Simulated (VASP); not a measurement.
Here is a VASP 6.6.1 calculation.

The input INCAR:

```
PREC = Accurate ; ENCUT = 600
EDIFF = 1E-6 ; ISMEAR = 1
SIGMA = 0.1 ; LREAL = False
LASPH = True ; NELM = 120
ALGO = Normal ; ISIF = 2
LWAVE = False ; LCHARG = False
GGA = PE ; NBANDS = 16
GGA_COMPAT = False
```

File KPOINTS:

```
Automatic mesh
0
Gamma
  6 6 6
```

POSCAR

```
CoCN
1.0
    1.4019882300      0.8094382820      3.6070378002
   -1.4019882300      0.8094382820      3.6070378002
    0.0000000000     -1.6188765640      3.6070378002
Co C N
1 1 1
Direct
    0.9974950000      0.9974950000      0.9974950000
    0.5551223300      0.5551223300      0.5551223300
    0.4381660000      0.4381660000      0.4381660000
```

Potentials or basis: VASP PAW PBE potentials, release 64 (Co, C, N).

Command:

```sh
$ cat potpaw_PBE.64/Co/POTCAR potpaw_PBE.64/C/POTCAR potpaw_PBE.64/N/POTCAR > POTCAR
$ mpirun -np 1 vasp_std > vasp.out
```

Problem. What does it give for the band gap on the k mesh?

Solution. Zero (bands 9 and 10 overlap by 2.18 eV).

Problem. What does it give for the pressure?

Solution. -0.8 GPa.

Stress tensor (GPa, compression positive):
```
-0.96  0.00  0.00
 0.00 -0.96  0.00
 0.00  0.00 -0.57
```

Caveat: the k points lie up to 0.44 Å⁻¹ apart, too coarse for converged energies and pressures of a metal; the run has no spin polarisation. Spin polarisation is off, so any magnetic state and its effect on volume and gap are missing.

Cost: the PBE single point behind this (3 atoms in its input) took 16 s of wall time on one MPI rank of Intel Xeon 8481C. The host was shared with other jobs.
